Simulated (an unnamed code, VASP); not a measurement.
## Two plane-wave programs on AlN

The input INCAR:

```
  PREC = Accurate
  ENCUT = 520
  EDIFF = 1E-6
  ISMEAR = 0
  SIGMA = 0.02
  LREAL = False
  LASPH = True
  NELM = 120
  ALGO = Normal
  ISIF = 2
  LWAVE = False
  LCHARG = False
  LDIPOL = True
  IDIPOL = 3
  DIPOL = 0.5 0.5 0.500
  GGA = PE
  IVDW = 12
  NBANDS = 11
  GGA_COMPAT = False
  NELMDL = -8
```

File KPOINTS:

```
regular mesh
0
Gamma
  9 9 1
```

File POSCAR:

```
AlN
1.0
    3.0770000000      0.0000000000      0.0000000000
   -1.5385000000      2.6647601674      0.0000000000
    0.0000000000      0.0000000000     28.0000000000
Al N
1 1
Direct
    0.3333333333      0.6666666667      0.5153035714
    0.6666666667      0.3333333333      0.4846964286
```

Input for the unnamed code:

```yaml
crystal:
  lattice:
    - [3.077, 0.0, 0.0]
    - [-1.5385, 2.6647601674, 0.0]
    - [0.0, 0.0, 28.0]
  atoms:
    - { symbol: Al, position: [0.3333333333, 0.6666666667, 0.5153035714] }
    - { symbol: "N", position: [0.6666666667, 0.3333333333, 0.4846964286] }
  periodic: [true, true, false]
basis:
  ecutwfc: 420
kpoints:
  mp_grid: { grid: [9, 9, 1] }
hamiltonian:
  xc: pbe
  dispersion: d3bj
scf:
  occupations: { method: gaussian, width: 0.02 }
output:
  forces: true
  stress: true
  eigenvalues: true
```

Alike in both runs: task single point; functional PBE; dispersion D3(BJ); k mesh 9 × 9 × 1; occupations gaussian, width 0.02 eV; no spin polarisation.

|  | VASP | unnamed code |
| --- | --- | --- |
| version | VASP 6.6.1 | unnamed code |
| potentials or method | VASP PAW PBE potentials, release 64 (Al, N) | scalar-relativistic, plane waves, PAW |
| plane-wave cutoff (eV) | 520 | 420 |
| valence electrons in the cell | 8 | 8 |

|  | VASP | unnamed code | unnamed code less VASP |
| --- | --- | --- | --- |
| gap on the k mesh at the Fermi level (eV) | 0.07 | 0.07 | +0.004 |
| least direct gap on the mesh (eV) | 0.07 | 0.07 | +0.004 |
| rms of the force components (eV/Å) | 3.062 | 3.058 | -0.0036 |

Atom by atom the forces differ by 0.004 eV/Å (rms over components).

How long it took:

- unnamed code: 3.8 s of wall time on 1 thread of an Arm Neoverse V1, started by `dft run input.yaml --threads 1 --pin off --max-ram 3072MiB --backend cpu --events-out ev --progress --plain --runs-dir out`.

Each time is that of a single run on a shared host, so it is rough. A run may also have computed things that aren't shown. The unnamed code was a development build. These times show the scale of the cost.
